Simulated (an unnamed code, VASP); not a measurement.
# Zr in VASP and in the unnamed code

File INCAR:

```
SYSTEM = Zr
PREC     = Accurate       ! precision mode
ENCUT    = 520            ! plane-wave cutoff, eV
EDIFF    = 1E-6           ! SCF threshold, eV
ISMEAR   = -1             ! smearing method
SIGMA    = 0.1            ! smearing width, eV
LREAL    = .False.        ! projectors in reciprocal space
LASPH    = .True.         ! aspherical terms in the spheres
NELM     = 80             ! most SCF steps
ALGO     = Normal         ! electronic algorithm
ISIF     = 2              ! what is computed and relaxed
LWAVE    = .False.        ! write WAVECAR
LCHARG   = .False.        ! write CHGCAR
GGA      = CA             ! functional
NBANDS   = 19             ! bands
```

KPOINTS

```
regular mesh
0
Gamma
  19 19 10
  0 0 0
```

Contents of POSCAR:

```
Zr
1.0
    3.0577860800      0.0000000000      0.0000000000
   -1.5288930400      2.6481204246      0.0000000000
    0.0000000000      0.0000000000      4.9499560281
Zr
2
Direct
    0.3333333333      0.6666666667      0.2500000000
    0.6666666667      0.3333333333      0.7500000000
```

Input for the unnamed code:

```yaml
crystal:
  lattice:
    - [3.05778608, 0.0, 0.0]
    - [-1.52889304, 2.6481204246, 0.0]
    - [0.0, 0.0, 4.9499560281]
  atoms:
    - { symbol: Zr, position: [0.3333333333, 0.6666666667, 0.25] }
    - { symbol: Zr, position: [0.6666666667, 0.3333333333, 0.75] }
hamiltonian:
  xc: lda
  pseudopotentials:
    kind: paw
    paw:
      Zr: "pseudopotentials/Zr.paw"
basis:
  ecutwfc: 420
  fft_grid_basis: typed
kpoints:
  mp_grid: { grid: [19, 19, 10], shift: [0, 0, 0] }
magnetization:
  spin_polarized: false
scf:
  occupations: { method: fermi_dirac, width: 0.1 }
output:
  stress: true
```

Alike in both runs: task single point; functional LDA; k mesh 19 × 19 × 10; occupations fermi-dirac, width 0.1 eV; no spin polarisation.

```csv
,VASP,unnamed code
version,VASP 6.6.1,unnamed code
potentials or method,"VASP PAW LDA potentials, release 64 (Zr_sv), cutoff 520 eV","plane waves (420 eV) with PAW, scalar-relativistic"
valence electrons in the cell,24,24
```

VASP gave:

- pressure (GPa): 10.1
- traceless stress, the component that is largest in VASP (GPa): 1.10

Which values does the unnamed code return?

Pressure (GPa): 10.0; traceless stress, the component that is largest in VASP (GPa): 1.05.

LDA's correlation is that of Perdew and Zunger in VASP and of Perdew and Wang (1992) in the unnamed code.
